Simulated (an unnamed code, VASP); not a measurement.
# K in VASP and in the unnamed code

```
K
1.0
     8.02559    0.63471   -0.06899
    -1.63291    4.10429   -0.11193
    -2.99262   -1.60506    6.62480
K
3
Cartesian
  1.5461 3.8274 1.2556
  -1.1255 0.6843 3.5223
  2.7411 1.6912 5.6997
```

Alike in both runs: functional PBE; k mesh 4 × 4 × 4; occupations gaussian, width 0.1 eV; no spin polarisation.

The unnamed code relaxed the structure, and its values are those at the end. VASP's run is a single point on that final structure, the one shown.

|  | VASP | unnamed code |
| --- | --- | --- |
| version | VASP 6.6.1 | unnamed code |
| potentials or method | VASP PAW PBE potentials, release 64 (K_sv) | scalar-relativistic, plane waves, PAW |
| plane-wave cutoff (eV) | 520 | 420 |
| valence electrons in the cell | 27 | 27 |

|  | VASP | unnamed code | unnamed code less VASP |
| --- | --- | --- | --- |
| gap on the k mesh at the Fermi level (eV) | none | none | - |
| pressure (GPa) | 0.0 | 0.0 | +0.01 |
| rms of the force components (eV/Å) | 0.010 | 0.010 | +0.0001 |

A gap of «none» marks a metal or a gap that the smearing closes. With one functional, cell and mesh, what is left measures potentials, basis and numerics.

The k mesh is coarse, so the values compare programs but aren't converged.
